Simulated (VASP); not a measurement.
# CaO (Fm-3m) in VASP: a series of runs

Aim: see how the results for CaO move with the level of theory and the settings. Levels: r2SCAN, PBE. Tasks: dielectric tensor.

All numbers are computed with VASP 6.6.1; they aren't measurements. Logs are shortened: lines on timing, memory, paths and dates and some standing lists are left out, and cuts for length are marked.

## (1) The cell of the first run

It takes space group Fm-3m (No. 225, cubic). The conventional cell has a = 4.795 Å, b = 4.795 Å, c = 4.795 Å, α = 90.00°, β = 90.00°, γ = 90.00°. Ca (site symmetry m-3m) has 6 O at 2.40 Å within 3.2 Å. Within 3.2 Å of O (site symmetry m-3m) lie 6 Ca at 2.40 Å.

## (2) Dielectric tensor, r2SCAN

INCAR

```
SYSTEM = CaO
  ALGO = Normal
  EDIFF = 1E-8
  ENCUT = 520
  ISIF = 2
  ISMEAR = 0
  LASPH = .TRUE.
  LCALCEPS = .TRUE.
  LCHARG = .FALSE.
  LMIXTAU = .TRUE.
  LREAL = .FALSE.
  LWAVE = .FALSE.
  METAGGA = R2SCAN
  NELM = 80
  PREC = Accurate
  SIGMA = 0.01
```

KPOINTS

```
k-points
0
G
  8 8 8
  0 0 0
```

POSCAR

```
CaO
1.0
    0.0000000000      2.3975501144      2.3975501144
    2.3975501144      0.0000000000      2.3975501144
    2.3975501144      2.3975501144      0.0000000000
Ca O
1 1
Direct
    0.0000000000      0.0000000000      0.0000000000
    0.5000000000      0.5000000000      0.5000000000
```

Potentials or basis: VASP PAW PBE potentials, release 64 (Ca_sv, O).

Run with:

```bash
$ cat potpaw_PBE.64/Ca_sv/POTCAR potpaw_PBE.64/O/POTCAR > POTCAR
$ mpirun -np 1 vasp_std > vasp.out
```

OUTCAR:

```text
SYSTEM = CaO
   EDIFF = 1E-8
   ENCUT = 520
   ISIF = 2
   ISMEAR = 0
   LASPH = .TRUE.
   LREAL = .FALSE.
   METAGGA = R2SCAN
   NELM = 80
   PREC = Accurate

 ion  position               nearest neighbor table
   1  0.000  0.000  0.000-   2 2.40   2 2.40   2 2.40   2 2.40   2 2.40   2 2.40
   2  0.500  0.500  0.500-   1 2.40   1 2.40   1 2.40   1 2.40   1 2.40   1 2.40

  LATTYP: Found a face centered cubic cell.
 ALAT       =     4.7951002288

  Lattice vectors:

 A1 = (   0.0000000000,   2.3975501144,   2.3975501144)
 A2 = (   2.3975501144,   0.0000000000,   2.3975501144)
 A3 = (   2.3975501144,   2.3975501144,   0.0000000000)

Analysis of symmetry for initial positions (statically):
=====================================================================
 Subroutine PRICEL returns:
 Original cell was already a primitive cell.

 Routine SETGRP: Setting up the symmetry group for a
 face centered cubic supercell.

 Subroutine GETGRP returns: Found 48 space group operations
 (whereof 48 operations were pure point group operations)
 out of a pool of 48 trial point group operations.

The static configuration has the point symmetry O_h .

Analysis of symmetry for dynamics (positions and initial velocities):
=====================================================================
 Subroutine PRICEL returns:
 Original cell was already a primitive cell.

 Routine SETGRP: Setting up the symmetry group for a
 face centered cubic supercell.

 Subroutine GETGRP returns: Found 48 space group operations
 (whereof 48 operations were pure point group operations)
 out of a pool of 48 trial point group operations.

The dynamic configuration has the point symmetry O_h .

 Subroutine INISYM returns: Found 48 space group operations
 (whereof 48 operations are pure point group operations),
 and found     1 'primitive' translations

----------------------------------------------------------------------------------------

                                     Primitive cell

  volume of cell :      27.5634

  direct lattice vectors                    reciprocal lattice vectors
     0.000000000  2.397550114  2.397550114    -0.208546214  0.208546214  0.208546214
     2.397550114  0.000000000  2.397550114     0.208546214 -0.208546214  0.208546214
     2.397550114  2.397550114  0.000000000     0.208546214  0.208546214 -0.208546214

  length of vectors
     3.390647888  3.390647888  3.390647888     0.361212639  0.361212639  0.361212639

  position of ions in fractional coordinates (direct lattice)
     0.000000000  0.000000000  0.000000000
     0.500000000  0.500000000  0.500000000

  ion indices of the primitive-cell ions
   primitive index   ion index
                 1           1
                 2           2

----------------------------------------------------------------------------------------

 KPOINTS: k-points

Automatic generation of k-mesh.
 Grid dimensions read from file:
 generate k-points for:    8    8    8

 Generating k-lattice:

  Cartesian coordinates                     Fractional coordinates (reciprocal lattice)
    -0.026068277  0.026068277  0.026068277     0.125000000  0.000000000  0.000000000
     0.026068277 -0.026068277  0.026068277     0.000000000  0.125000000  0.000000000
     0.026068277  0.026068277 -0.026068277     0.000000000  0.000000000  0.125000000

  Length of vectors
     0.045151580  0.045151580  0.045151580

  Shift w.r.t. Gamma in fractional coordinates (k-lattice)
     0.000000000  0.000000000  0.000000000

 Subroutine IBZKPT returns following result:
 ===========================================

 Found     29 irreducible k-points:

 Following reciprocal coordinates:
            Coordinates               Weight
  0.000000  0.000000  0.000000      1.000000
  0.125000  0.000000  0.000000      8.000000
  0.250000  0.000000  0.000000      8.000000
  0.375000  0.000000  0.000000      8.000000
  0.500000  0.000000  0.000000      4.000000
  0.125000  0.125000  0.000000      6.000000
[... 16 lines left out ...]
  0.500000  0.250000  0.125000     48.000000
 -0.375000  0.250000  0.125000     24.000000
 [... further k-points ...]
   k-points           NKPTS =     29   k-points in BZ     NKDIM =     29   number of bands    NBANDS=     12
   number of dos      NEDOS =    301   number of ions     NIONS =      2
   total plane-waves  NPLWV =  21952
   dimension x,y,z NGX =    28 NGY =   28 NGZ =   28
   dimension x,y,z NGXF=    56 NGYF=   56 NGZF=   56
   ions per type =               1   1
   NGX,Y,Z   is equivalent  to a cutoff of  13.73, 13.73, 13.73 a.u.
   NGXF,Y,Z  is equivalent  to a cutoff of  27.46, 27.46, 27.46 a.u.
 SYSTEM =  CaO
   PREC   = accura    normal or accurate (medium, high low for compatibility)
   ISTART =      0    job   : 0-new  1-cont  2-samecut
   ICHARG =      2    charge: 1-file 2-atom 10-const
   ISPIN  =      1    spin polarized calculation?
   LNONCOLLINEAR =      F non collinear calculations
   LSORBIT =      F    spin-orbit coupling
   LASPH  =      T    aspherical Exc in radial PAW
   ENCUT  =  520.0 eV  38.22 Ry    6.18 a.u.   6.30  6.30  6.30*2*pi/ulx,y,z
   NELM   =     80;   NELMIN=  2; NELMDL= -5     # of ELM steps
   EDIFF  = 0.1E-07   stopping-criterion for ELM
   LREAL  =      F    real-space projection
   EDIFFG = 0.1E-06   stopping-criterion for IOM
   NSW    =      0    number of steps for IOM
   IBRION =     -1    ionic relax: 0-MD 1-quasi-New 2-CG
   NFREE  =      0    steps in history (QN), initial steepest desc. (CG)
   ISIF   =      2    stress and relaxation
   ISYM   =      2    0-nonsym 1-usesym 2-fastsym
   POTIM  = 0.5000    time-step for ionic-motion
   TEBEG  =    0.0;   TEEND  =   0.0 temperature during run
   PSTRESS=    0.0 pullay stress
   NELECT =      16.0000    total number of electrons
   NUPDOWN=      -1.0000    fix difference up-down
   EMIN   =  10.00;   EMAX   =-10.00  energy-range for DOS
   EFERMI =   0.00;   METHOD = LEGACY
   ISMEAR =     0;   SIGMA  =   0.01  broadening in eV -4-tet -1-fermi 0-gaus
   EFERMI_NEDOS =   21; number of points for ismear=-14 and -15
   IALGO  =     38    algorithm
   IMIX   =      4    mixing-type and parameters
     AMIX     =   0.40;   BMIX     =  1.00
     AMIX_MAG =   1.60;   BMIX_MAG =  1.00
  volume/ion in A,a.u.               =      13.78        93.00
  Fermi-wavevector in a.u.,A,eV,Ry     =   1.365643  2.580691 25.374598  1.864980
  Thomas-Fermi vector in A             =   2.491853
   LORBIT       =      0    0 simple, 1 ext, 2 COOP (PROOUT), +10 PAW based schemes
   METAGGA = R2SCAN    functional components
   LHFCALC =     F    Hartree Fock is set to
   AEXX    =    0.0000 exact exchange contribution
   IVDW    =     0    specifies the selected vdW correction
   LEPSILON=     F    determine dielectric tensor
   LRPA    =     F    only Hartree local field effects (RPA)
   LRPA       =     F
 non-spin polarized calculation
 Gauss-broadening in eV      SIGMA  =   0.01
  energy-cutoff  :      520.00
  volume of cell :       27.56
 maximum number of plane-waves:       754
 NGX is ok and might be reduce to    28

 Total electronic dipole moment: p[elc]=(     0.00000     0.00000     0.00000 ) |e| Angst

 number of electron      15.9999997 magnetization

 Free energy of the ion-electron system (eV)
  ---------------------------------------------------
  ext. energy  EPLUGINS =         0.00000000
  ---------------------------------------------------
  free energy    TOTEN  =       -19.45306435 eV

  energy without entropy =      -19.45306435  energy(sigma->0) =      -19.45306435

 E-fermi :   2.1817     XC(G=0): -11.1118

 val. band max:        2.0548732849   @ k =   0.0000   0.0000   0.0000
 cond. band min:   10000.0000000000   @ k =   0.0000   0.0000   0.0000
 fundamental gap:   9997.9451267151
 Fermi energy:         2.1817085063

 k-point     1 :       0.0000    0.0000    0.0000
  band No.  band energies     occupation
      1     -36.9713      2.00000
      2     -16.8582      2.00000
      3     -16.8582      2.00000
      4     -16.8581      2.00000
      5     -14.4321      2.00000
      6       2.0548      2.00000
      7       2.0549      2.00000
      8       2.0549      2.00000
      9   10000.0000      0.00000
     10   10000.0000      0.00000
     11   10000.0000      0.00000
     12   10000.0000      0.00000

 k-point     2 :       0.1250    0.0000    0.0000
  band No.  band energies     occupation
      1     -36.9561      2.00000
      2     -17.1074      2.00000
      3     -16.8658      2.00000
      4     -16.8658      2.00000
      5     -14.1741      2.00000
      6       1.5386      2.00000
      7       1.8449      2.00000
      8       1.8449      2.00000
      9   10000.0000      0.00000
     10   10000.0000      0.00000
     11   10000.0000      0.00000
     12   10000.0000      0.00000

 k-point     3 :       0.2500    0.0000    0.0000
  band No.  band energies     occupation
      1     -36.9192      2.00000
      2     -17.5807      2.00000
      3     -16.8841      2.00000
      4     -16.8841      2.00000
      5     -13.6778      2.00000
      6       0.5456      2.00000
      7       1.3918      2.00000
      8       1.3918      2.00000
      9   10000.0000      0.00000
     10   10000.0000      0.00000
     11   10000.0000      0.00000
     12   10000.0000      0.00000
[... 286 lines left out ...]
 k-point    23 :       0.5000    0.2500    0.1250
  band No.  band energies     occupation
      1     -36.8628      2.00000
      2     -17.7789      2.00000
      3     -17.0845      2.00000
      4     -16.9582      2.00000
      5     -13.4896      2.00000
      6       0.0673      2.00000
      7       0.9797      2.00000
      8       1.2205      2.00000
      9   10000.0000      0.00000
     10   10000.0000      0.00000
     11   10000.0000      0.00000
     12   10000.0000      0.00000

 k-point    24 :      -0.3750    0.2500    0.1250
  band No.  band energies     occupation
      1     -36.8506      2.00000
      2     -17.8439      2.00000
      3     -17.0988      2.00000
      4     -16.9848      2.00000
      5     -13.4325      2.00000
      6       0.0191      2.00000
      7       0.9298      2.00000
      8       0.9926      2.00000
      9   10000.0000      0.00000
     10   10000.0000      0.00000
     11   10000.0000      0.00000
     12   10000.0000      0.00000

 [... further k-points ...]

------------------------ aborting loop because EDIFF is reached ----------------------------------------

            Ionic dipole moment: p[ion]=(   -14.38530   -14.38530   -14.38530 ) |e| Angst

 Total electronic dipole moment: p[elc]=(    -0.00000    -0.00000     0.00381 ) |e| Angst

 MACROSCOPIC STATIC DIELECTRIC TENSOR (including local field effects)
 ------------------------------------------------------
           3.497806     0.000000     0.000000
           0.000000     3.497806     0.000000
          -0.000000    -0.000000     3.497806
 ------------------------------------------------------

 PIEZOELECTRIC TENSOR (including local field effects) (e Angst)
          XX          YY          ZZ          XY          YZ          ZX
  --------------------------------------------------------------------------------
  x     0.00000     0.00000     0.00000     0.00000     0.00000     0.00000
  y     0.00000     0.00000     0.00000     0.00000     0.00000     0.00000
  z     0.00000     0.00000     0.00000     0.00000     0.00000     0.00000

 PIEZOELECTRIC TENSOR (including local field effects) (C/m^2)
          XX          YY          ZZ          XY          YZ          ZX
  --------------------------------------------------------------------------------
  x     0.00000     0.00000     0.00000     0.00000     0.00000     0.00000
  y     0.00000     0.00000     0.00000     0.00000     0.00000     0.00000
  z     0.00000     0.00000     0.00000     0.00000     0.00000     0.00000

 BORN EFFECTIVE CHARGES (including local field effects) (in |e|, cummulative output)
 ---------------------------------------------------------------------------------
 ion    1
    1     2.31374    -0.00000     0.00000
    2     0.00000     2.31374     0.00000
    3    -0.00000     0.00000     2.31374
 ion    2
    1    -2.31374     0.00000    -0.00000
    2    -0.00000    -2.31374     0.00000
    3     0.00000    -0.00000    -2.31374

  FORCE on cell =-STRESS in cart. coord.  units (eV):
  Direction    XX          YY          ZZ          XY          YZ          ZX
  --------------------------------------------------------------------------------------
  -------------------------------------------------------------------------------------
  Total        0.1821440      0.1821440      0.1821440      0.0000000      0.0000000      0.0000000
  in kB       10.5874723     10.5874723     10.5874723      0.0000000      0.0000000      0.0000000
  external PRESSURE =      10.5874723 kB  Pullay stress =       0.0000000 kB

 VOLUME and BASIS-vectors are now :
 -----------------------------------------------------------------------------
  energy-cutoff  :      520.00
  volume of cell :       27.56
      direct lattice vectors                 reciprocal lattice vectors
     0.000000000  2.397550114  2.397550114    -0.208546214  0.208546214  0.208546214
     2.397550114  0.000000000  2.397550114     0.208546214 -0.208546214  0.208546214
     2.397550114  2.397550114  0.000000000     0.208546214  0.208546214 -0.208546214

 POSITION                                       TOTAL-FORCE (eV/Angst)
 -----------------------------------------------------------------------------------
      0.00000      0.00000      0.00000         0.000000      0.000000      0.000000
      2.39755      2.39755      2.39755        -0.000000     -0.000000      0.000000
 -----------------------------------------------------------------------------------
    total drift:                                0.000000      0.000000      0.000000

  FREE ENERGIE OF THE ION-ELECTRON SYSTEM (eV)
  ---------------------------------------------------
  free  energy   TOTEN  =       -19.4530643490 eV

  energy  without entropy=      -19.4530643490  energy(sigma->0) =      -19.45306435
```

Wall time 36 min (1 thread of AMD EPYC 9R45 (Zen 5), shared host); peak memory 0.33 GiB.

What came out:

* Band gap on the k mesh: 4.19 eV (least direct gap 4.56 eV)
* Electronic dielectric tensor (diagonal): 3.50
* Born charges (mean of the diagonal): Ca +2.31; O -2.31 e

Levels at points of the mesh, in eV from the valence-band top:
```tsv
k point	band 6	band 7	band 8	band 9	band 10	band 11
(0.00, 0.00, 0.00)	0.00	0.00	0.00	5.49	6.87	6.87
(0.50, 0.00, 0.00)	-2.62	-1.21	-1.21	7.73	9.09	9.09
(0.50, 0.50, 0.00)	-1.29	-0.37	-0.37	4.19	8.82	9.67
```

Electronic dielectric tensor:
```
3.50 0.00 0.00
0.00 3.50 0.00
0.00 0.00 3.50
```

Born effective charge tensors (e):
atom 1, Ca
```
2.31 0.00 0.00
0.00 2.31 0.00
0.00 0.00 2.31
```
atom 2, O
```
-2.31  0.00  0.00
 0.00 -2.31  0.00
 0.00  0.00 -2.31
```

Dipole moments of the cell (e·Å, modulo the quantum): ionic -14.385, -14.385, -14.385; electronic 0.000, 0.000, 0.004

Caveat: the PAW data sets were made with another functional, which shifts forces and pressure a little.

[end of part 1 of 2]

The gap in the log of VASP goes by the Fermi energy; the results here count the filled bands.